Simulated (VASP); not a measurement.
**Na2Pd (fluorite type): single point with PBE**

Na2Pd (fluorite type):

```
Pd Na
1.0
     0.00000    3.45059    3.45059
     3.45059    0.00000    3.45059
     3.45059    3.45059    0.00000
Pd Na
1 2
Direct
  0.00000 0.00000 0.00000
  0.25000 0.25000 0.25000
  0.75000 0.75000 0.75000
```

```
Program                 : VASP 6.6.1
Task                    : single point
Functional              : PBE
Potentials or basis     : VASP PAW PBE potentials, release 64 (Pd, Na_pv)
Cutoff                  : 400 eV
k mesh                  : 9 × 9 × 9
Occupations             : fermi-dirac, width 0.05 eV
Spin                    : no spin polarisation
Dipole correction       : no
k mesh for the DOS      : 14 × 14 × 14
Occupations for the DOS : tetrahedron
Further INCAR settings  : ALGO = Normal; EDIFF = 1e-06
```

```json
{"Valence electrons inside the program's atomic spheres": "Pd 9.36; Na 6.07"}
```

Levels at points of the mesh, in eV from the Fermi level:
| k point | band 8 | band 9 | band 10 | band 11 | band 12 | band 13 | band 14 | band 15 | band 16 |
| --- | --- | --- | --- | --- | --- | --- | --- | --- | --- |
| (0.00, 0.00, 0.00) | -1.14 | -1.14 | -1.14 | -0.96 | -0.96 | 5.53 | 5.53 | 5.53 | 7.74 |
| (0.50, 0.00, 0.00) | -1.11 | -1.11 | -0.89 | -0.89 | -0.46 | -0.09 | 4.79 | 4.79 | 7.03 |
| (0.50, 0.50, 0.00) | -1.33 | -0.90 | -0.90 | -0.84 | 0.03 | 0.54 | 3.08 | 3.08 | 4.35 |

It took 76 s on 1 thread of Intel Xeon 8481C (shared host), peak memory 0.23 GiB.
